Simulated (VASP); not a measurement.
# In16CuO24 (a cell with a defect) in VASP: single point with r2SCAN

Aim: the single point of In16CuO24 (a cell with a defect) with r2SCAN.

Everything below comes from runs of VASP 6.6.1. Logs are shortened: lines on timing, memory, paths and dates and some standing lists are left out, and cuts for length are marked.

### Step 1. The cell of the first run

The cell holds a defect, 41 atoms: a = 8.910 Å, b = 8.910 Å, c = 8.910 Å, α = 109.47°, β = 109.47°, γ = 109.47°.

### Step 2. Single point, r2SCAN

POSCAR

```
In16CuO24
1.0
   -5.1442825100      5.1442825100      5.1442825100
    5.1442825100     -5.1442825100      5.1442825100
    5.1442825100      5.1442825100     -5.1442825100
In O Cu
16 24 1
Direct
    0.2765973100      0.5257172700      0.7520517400
    0.7204947800      0.4695080800      0.2520584100
    0.0040069100      0.5041614000      0.0018104000
    0.0053271500      0.0032793200      0.5024480200
    0.7541803800      0.2874289400      0.5352998600
    0.2409076900      0.7163689600      0.4580393800
    0.8010296100      0.0500536500      0.7521848600
    0.2199421300      0.9689667700      0.2521149600
    0.5375295300      0.7539801100      0.2836255800
    0.7614368000      0.7843926800      0.0460102900
    0.5027816400      0.0107328500      0.0162518900
    0.4974394300      0.4879007900      0.4879009900
    0.2552901600      0.2198792800      0.9688829700
    0.4716608600      0.2500067900      0.7193867700
    0.9737474200      0.2552649400      0.2208646800
    0.0337309500      0.7533472000      0.7849723500
    0.5459331600      0.7787131800      0.5409041100
    0.7741864200      0.5455597400      0.5371077900
    0.5117067000      0.2379177500      0.9669950100
    0.7774351000      0.7314804000      0.2702556200
    0.2340993900      0.4617525100      0.4663461100
    0.2727603700      0.0110884600      0.0467242700
    0.4605257900      0.4672661900      0.2276353100
    0.9614065000      0.7311761100      0.9957024600
    0.7425807200      0.2336611200      0.2762353200
    0.9641194500      0.5082736700      0.2337425500
    0.2386778600      0.9669153300      0.5086160000
    0.0523565900      0.2797566900      0.0117859000
    0.0379476400      0.4965518000      0.7664103300
    0.7421749400      1.0058649400      0.9636410000
    0.2759036200      0.7385099400      0.2293589300
    0.9991632700      0.9610967200      0.7305012100
    0.7337323200      0.2696618900      0.7738437700
    0.2672324800      0.7762358200      0.7294039000
    0.2334752600      0.2728905500      0.7379881700
    0.4985371500      0.7692408200      0.0381759200
    0.0127170200      0.0480185100      0.2754796700
    0.7709384200      0.0416163800      0.4925216400
    0.5495359900      0.5392168600      0.7746036000
    0.4675566400      0.2272906200      0.4576301800
    0.5262226200      0.7768763900      0.7519302600
```

INCAR.step1

```
  PREC = Accurate
  ENCUT = 580
  ISMEAR = -1
  SIGMA = 0.01
  LREAL = Auto
  LASPH = True
  NELM = 120
  NELECT = 362.0
  NBANDS = 208
  GGA = PE
  ALGO = Normal
  EDIFF = 1E-5
  LWAVE = True
  LCHARG = False
  GGA_COMPAT = False
```

INCAR.step2

```
  PREC = Accurate
  ENCUT = 580
  EDIFF = 1E-6
  ISMEAR = -1
  SIGMA = 0.01
  LREAL = Auto
  LASPH = True
  NELM = 120
  ALGO = Normal
  ISIF = 2
  LWAVE = False
  LCHARG = False
  METAGGA = R2SCAN
  LMIXTAU = True
  NELECT = 362.0
  NBANDS = 208
  ISTART = 1
  GGA_COMPAT = False
```

KPOINTS

```
Automatic mesh
0
Gamma
  1 1 1
  0.25 0.25 0.25
```

Potentials or basis: VASP PAW PBE potentials, release 64 (In_d, O, Cu).

On the command line:

```
$ cat potpaw_PBE.64/In_d/POTCAR potpaw_PBE.64/O/POTCAR potpaw_PBE.64/Cu/POTCAR > POTCAR
$ cp INCAR.step1 INCAR
$ mpirun -np 1 vasp_std > vasp.out
$ cp INCAR.step2 INCAR
$ mpirun -np 1 vasp_std > vasp.out
```

OUTCAR:

```text
PREC = Accurate
   ENCUT = 580
   EDIFF = 1E-6
   ISMEAR = -1
   LREAL = Auto
   LASPH = True
   NELM = 120
   ISIF = 2
   METAGGA = R2SCAN
   NELECT = 362.0
   ISTART = 1

 ion  position               nearest neighbor table
   1  0.277  0.526  0.752-  29 2.11  35 2.11  21 2.28  36 2.28  39 2.33  34 2.33  41 2.58  16 3.44
                            14 3.44  12 3.54  11 3.54   6 3.55  10 3.55   3 3.80   4 3.80   5 3.82
   2  0.720  0.470  0.252-  26 2.15  20 2.15  18 2.23  19 2.23  23 2.25  25 2.25  11 3.34  12 3.34
                            13 3.41   5 3.41   9 3.43  15 3.43   6 3.81  10 3.82   4 3.89   3 3.89
   3  0.004  0.504  0.002-  24 2.19  29 2.20  33 2.20  26 2.20  28 2.20  31 2.21   7 3.32   6 3.32
                             8 3.39  16 3.40   5 3.40  15 3.41   1 3.80  10 3.82  14 3.88   9 3.89
   4  0.005  0.003  0.502-  27 2.19  32 2.20  35 2.20  20 2.20  38 2.20  37 2.20   7 3.32  10 3.33
                             8 3.39  14 3.40  13 3.40   9 3.41   1 3.80   6 3.82  16 3.88  15 3.89
   5  0.754  0.287  0.535-  25 2.15  38 2.16  29 2.22  40 2.22  18 2.24  33 2.24   7 3.34  12 3.34
                             3 3.40   2 3.41  16 3.41  14 3.42  11 3.78   1 3.82   4 3.90   9 3.90
   6  0.241  0.716  0.458-  27 2.13  26 2.17  34 2.21  31 2.22  21 2.28  17 2.37  41 2.71   3 3.32
                             8 3.36  15 3.37   9 3.47  12 3.54   1 3.55   2 3.81   4 3.82  14 3.89
   7  0.801  0.050  0.752-  33 2.20  32 2.20  38 2.21  28 2.21  30 2.24  17 2.24  41 2.82   4 3.32
                             3 3.32   5 3.34  13 3.34   9 3.45  15 3.45  14 3.89  16 3.89
   8  0.220  0.969  0.252-  22 2.15  40 2.15  37 2.23  31 2.23  24 2.24  27 2.24   6 3.36  10 3.36
                             3 3.39   4 3.39  16 3.42  14 3.42  11 3.79  12 3.79  15 3.90   9 3.90
   9  0.538  0.754  0.284-  36 2.16  31 2.16  17 2.20  23 2.24  38 2.25  20 2.25  10 3.37   4 3.41
                             2 3.43  12 3.44   7 3.45   6 3.47  11 3.82   1 3.88   3 3.89   8 3.90
  10  0.761  0.784  0.046-  24 2.13  20 2.17  39 2.21  37 2.23  36 2.28  30 2.36  41 2.72   4 3.33
                             8 3.36   9 3.37  15 3.46  11 3.54   1 3.55   3 3.82   2 3.82  16 3.89
  11  0.503  0.011  0.016-  22 2.16  25 2.16  19 2.19  36 2.21  34 2.29  30 2.34  41 2.70  13 3.34
                             2 3.34  16 3.42  15 3.44  10 3.54   1 3.54   5 3.78   8 3.79   9 3.82
  12  0.497  0.488  0.488-  40 2.16  23 2.16  18 2.20  21 2.21  39 2.29  17 2.33  41 2.71   2 3.34
                             5 3.34  14 3.42   9 3.44   6 3.54   1 3.54  13 3.78   8 3.79  15 3.82
  13  0.255  0.220  0.969-  23 2.15  28 2.16  35 2.22  22 2.22  19 2.24  32 2.24  11 3.34   7 3.34
                             4 3.40   2 3.41  14 3.41  16 3.42  12 3.78   1 3.82   3 3.90  15 3.90
  14  0.472  0.250  0.719-  33 2.15  19 2.16  27 2.23  35 2.25  39 2.26  40 2.26   4 3.40  13 3.41
                             5 3.42  12 3.42   8 3.42   1 3.44   3 3.88   7 3.89   6 3.89   2 3.90
  15  0.974  0.255  0.221-  21 2.15  37 2.16  30 2.20  25 2.24  28 2.25  26 2.25   6 3.37   3 3.41
                             2 3.43  11 3.44   7 3.45  10 3.46  12 3.82   1 3.88   4 3.89   8 3.90
  16  0.034  0.753  0.785-  32 2.15  18 2.16  24 2.22  29 2.25  34 2.26  22 2.26   3 3.40   5 3.41
[... 11 lines left out ...]
  27  0.239  0.967  0.509-   6 2.13   4 2.19  14 2.23   8 2.24
  28  0.052  0.280  0.012-  13 2.16   3 2.20   7 2.21  15 2.25
  29  0.038  0.497  0.766-   1 2.11   3 2.20   5 2.22  16 2.25
  30  0.742  0.006  0.964-  41 1.95  15 2.20   7 2.24  11 2.34  10 2.36
  31  0.276  0.739  0.229-   9 2.16   3 2.21   6 2.22   8 2.23
  32  0.999  0.961  0.731-  16 2.15   7 2.20   4 2.20  13 2.24
  33  0.734  0.270  0.774-  14 2.15   7 2.20   3 2.20   5 2.24
  34  0.267  0.776  0.729-   6 2.21  41 2.25  16 2.26  11 2.29   1 2.33
  35  0.233  0.273  0.738-   1 2.11   4 2.20  13 2.22  14 2.25
  36  0.499  0.769  0.038-   9 2.16  11 2.21  10 2.28   1 2.28
  37  0.013  0.048  0.275-  15 2.16   4 2.20  10 2.23   8 2.23
  38  0.771  0.042  0.493-   5 2.16   4 2.20   7 2.21   9 2.25
  39  0.550  0.539  0.775-  10 2.21  14 2.26  41 2.26  12 2.29   1 2.33
  40  0.468  0.227  0.458-   8 2.15  12 2.16   5 2.22  14 2.26
  41  0.526  0.777  0.752-  17 1.95  30 1.95  34 2.25  39 2.26   1 2.58  11 2.70   6 2.71  12 2.71
                            10 2.72   7 2.82

  LATTYP: Found a body centered cubic cell.
 ALAT       =    10.2885650200

  Lattice vectors:

 A1 = (  -5.1442825100,   5.1442825100,   5.1442825100)
 A2 = (   5.1442825100,  -5.1442825100,   5.1442825100)
 A3 = (   5.1442825100,   5.1442825100,  -5.1442825100)

Analysis of symmetry for initial positions (statically):
=====================================================================
 Subroutine PRICEL returns:
 Original cell was already a primitive cell.

 Routine SETGRP: Setting up the symmetry group for a
 body centered cubic supercell.

 Subroutine GETGRP returns: Found  1 space group operations
 (whereof  1 operations were pure point group operations)
 out of a pool of 48 trial point group operations.

The static configuration has the point symmetry C_1 .

Analysis of symmetry for dynamics (positions and initial velocities):
=====================================================================
 Subroutine PRICEL returns:
 Original cell was already a primitive cell.
[... 128 lines left out ...]
     0.097195284  0.097195284  0.000000000     0.000000000  0.000000000  1.000000000

  Length of vectors
     0.137454889  0.137454889  0.137454889

  Shift w.r.t. Gamma in fractional coordinates (k-lattice)
     0.250000000  0.250000000  0.250000000

 Subroutine IBZKPT returns following result:
 ===========================================

 Found      1 irreducible k-points:

 Following reciprocal coordinates:
            Coordinates               Weight
  0.250000  0.250000  0.250000      2.000000
   k-points           NKPTS =      1   k-points in BZ     NKDIM =      1   number of bands    NBANDS=    208
   number of dos      NEDOS =    301   number of ions     NIONS =     41
   total plane-waves  NPLWV = 343000
   dimension x,y,z NGX =    70 NGY =   70 NGZ =   70
   dimension x,y,z NGXF=   140 NGYF=  140 NGZF=  140
   ions per type =              16  24   1
   NGX,Y,Z   is equivalent  to a cutoff of  13.06, 13.06, 13.06 a.u.
   NGXF,Y,Z  is equivalent  to a cutoff of  26.12, 26.12, 26.12 a.u.
 SYSTEM =  unknown system
   PREC   = accura    normal or accurate (medium, high low for compatibility)
   ISTART =      1    job   : 0-new  1-cont  2-samecut
   ICHARG =      0    charge: 1-file 2-atom 10-const
   ISPIN  =      1    spin polarized calculation?
   LNONCOLLINEAR =      F non collinear calculations
   LSORBIT =      F    spin-orbit coupling
   LASPH  =      T    aspherical Exc in radial PAW
   ENCUT  =  580.0 eV  42.63 Ry    6.53 a.u.  17.50 17.50 17.50*2*pi/ulx,y,z
   NELM   =    120;   NELMIN=  2; NELMDL=  0     # of ELM steps
   EDIFF  = 0.1E-05   stopping-criterion for ELM
   LREAL  =      T    real-space projection
   EDIFFG = 0.1E-04   stopping-criterion for IOM
   NSW    =      0    number of steps for IOM
   IBRION =     -1    ionic relax: 0-MD 1-quasi-New 2-CG
   NFREE  =      0    steps in history (QN), initial steepest desc. (CG)
   ISIF   =      2    stress and relaxation
   ISYM   =      2    0-nonsym 1-usesym 2-fastsym
   POTIM  = 0.5000    time-step for ionic-motion
   TEBEG  =    0.0;   TEEND  =   0.0 temperature during run
   PSTRESS=    0.0 pullay stress
   NELECT =     362.0000    total number of electrons
   NUPDOWN=      -1.0000    fix difference up-down
   EMIN   =  10.00;   EMAX   =-10.00  energy-range for DOS
   EFERMI =   0.00;   METHOD = LEGACY
   ISMEAR =    -1;   SIGMA  =   0.01  broadening in eV -4-tet -1-fermi 0-gaus
   EFERMI_NEDOS =   21; number of points for ismear=-14 and -15
   IALGO  =     38    algorithm
   IMIX   =      4    mixing-type and parameters
     AMIX     =   0.40;   BMIX     =  1.00
     AMIX_MAG =   1.60;   BMIX_MAG =  1.00
  volume/ion in A,a.u.               =      13.28        89.63
  Fermi-wavevector in a.u.,A,eV,Ry     =   1.428783  2.700008 27.775209  2.041420
  Thomas-Fermi vector in A             =   2.548807
   LORBIT       =      0    0 simple, 1 ext, 2 COOP (PROOUT), +10 PAW based schemes
   METAGGA = R2SCAN    functional components
   LHFCALC =     F    Hartree Fock is set to
   AEXX    =    0.0000 exact exchange contribution
   IVDW    =     0    specifies the selected vdW correction
   LEPSILON=     F    determine dielectric tensor
   LRPA    =     F    only Hartree local field effects (RPA)
 non-spin polarized calculation
  energy-cutoff  :      580.00
  volume of cell :      544.55
 maximum number of plane-waves:     17292
 NGX is ok and might be reduce to    70
   NGX = 35   NGY = 35   NGZ = 35

 number of electron     362.0000024 magnetization

 Free energy of the ion-electron system (eV)
  ---------------------------------------------------
  ext. energy  EPLUGINS =         0.00000000
  ---------------------------------------------------
  free energy    TOTEN  =      -594.03465952 eV

  energy without entropy =     -594.03465952  energy(sigma->0) =     -594.03465952

 E-fermi :   6.6401     XC(G=0): -11.5881

 val. band max:        6.3341258958   @ k =   0.2500   0.2500   0.2500
 cond. band min:       8.5385563484   @ k =   0.2500   0.2500   0.2500
 fundamental gap:      2.2044304526
 Fermi energy:         6.6400508585

 k-point     1 :       0.2500    0.2500    0.2500
  band No.  band energies     occupation
      1     -13.4682      2.00000
      2     -13.4114      2.00000
      3     -13.3851      2.00000
      4     -13.3802      2.00000
      5     -13.0811      2.00000
      6     -13.0524      2.00000
[... 185 lines left out ...]
    192      11.2015      0.00000
    193      11.2668      0.00000
 [bands above 193 left out]

------------------------ aborting loop because EDIFF is reached ----------------------------------------

  FORCE on cell =-STRESS in cart. coord.  units (eV):
  Direction    XX          YY          ZZ          XY          YZ          ZX
  --------------------------------------------------------------------------------------
  -------------------------------------------------------------------------------------
  Total      -19.5157926    -19.4918391    -18.4696879      1.6957157      0.0412230     -0.0515601
  in kB      -57.4198894    -57.3494130    -54.3420121      4.9891803      0.1212873     -0.1517016
  external PRESSURE =     -56.3704382 kB  Pullay stress =       0.0000000 kB

 VOLUME and BASIS-vectors are now :
 -----------------------------------------------------------------------------
  energy-cutoff  :      580.00
  volume of cell :      544.55
      direct lattice vectors                 reciprocal lattice vectors
    -5.144282510  5.144282510  5.144282510     0.000000000  0.097195284  0.097195284
     5.144282510 -5.144282510  5.144282510     0.097195284  0.000000000  0.097195284
     5.144282510  5.144282510 -5.144282510     0.097195284  0.097195284  0.000000000

 POSITION                                       TOTAL-FORCE (eV/Angst)
 -----------------------------------------------------------------------------------
      5.15031      2.58722      0.25857        -0.006262      0.024773      0.030836
      0.00551      2.58781      4.82505         0.000669      0.001269      0.009337
      2.58225     -2.56362      2.60485        -0.011264      0.008833     -0.017007
      2.57420      2.59527     -2.54046         0.007765      0.009480      0.003645
      0.35263      5.15483      2.60460         0.002551      0.005599     -0.002872
      4.80219     -0.08962      2.56822        -0.007925     -0.051955      0.003623
[... 33 lines left out ...]
      1.11818      3.59018      1.22031         0.035031     -0.008225     -0.002546
      5.15758      2.57871      2.83537         0.030896      0.003237     -0.015678
 -----------------------------------------------------------------------------------
    total drift:                               -0.013260     -0.007454     -0.006008

  FREE ENERGIE OF THE ION-ELECTRON SYSTEM (eV)
  ---------------------------------------------------
  free  energy   TOTEN  =      -594.0346595195 eV

  energy  without entropy=     -594.0346595195  energy(sigma->0) =     -594.03465952
```

Run time: 33 min. Hardware: 1 thread of AMD EPYC 9755, shared host; peak memory 0.84 GiB.

Results:

| Property | Result |
| --- | --- |
| Free energy | -594.0347 eV |
| Largest force | 0.135 eV/Å |

Forces in eV/Å, atoms in the order of the input:
```
In  -0.006  0.025  0.031
In   0.001  0.001  0.009
In  -0.011  0.009 -0.017
In   0.008  0.009  0.004
In   0.003  0.006 -0.003
In  -0.008 -0.052  0.004
In  -0.009  0.017  0.005
In   0.011  0.011 -0.007
In   0.008  0.025  0.006
In   0.003  0.033 -0.013
In   0.016  0.013  0.013
In  -0.025  0.037  0.008
In   0.008 -0.031  0.003
In   0.014 -0.026  0.017
In  -0.027 -0.044 -0.012
In  -0.005 -0.009  0.001
O   -0.004  0.008 -0.011
O   -0.003 -0.004 -0.035
O    0.012 -0.004 -0.038
O    0.015 -0.026  0.001
O    0.027  0.003  0.066
O   -0.035  0.004 -0.006
O   -0.001  0.050 -0.016
O    0.034  0.021  0.005
O    0.015 -0.039 -0.009
O   -0.014  0.031 -0.005
O   -0.033 -0.018 -0.005
O   -0.020 -0.027  0.006
O    0.017 -0.005  0.012
O   -0.018 -0.027 -0.051
O    0.013  0.014 -0.032
O    0.021  0.009  0.018
O   -0.019 -0.013  0.024
O   -0.073  0.113 -0.001
O   -0.024  0.005 -0.004
O   -0.034 -0.023  0.068
O   -0.018 -0.028 -0.032
O    0.023  0.034  0.001
O    0.072 -0.097  0.015
O    0.035 -0.008 -0.003
Cu   0.031  0.003 -0.016
```

Caveat: the k points lie up to 0.86 Å⁻¹ apart, too coarse for converged energies, forces and pressures; the cell carries a net charge on a neutralising background, which shifts energy and pressure; the cell is charged against a uniform background, so pressure and absolute levels hang on convention; the PAW data sets were made with another functional, which shifts forces and pressure a little; spin-orbit coupling is left out, which moves the levels of the heavy elements.
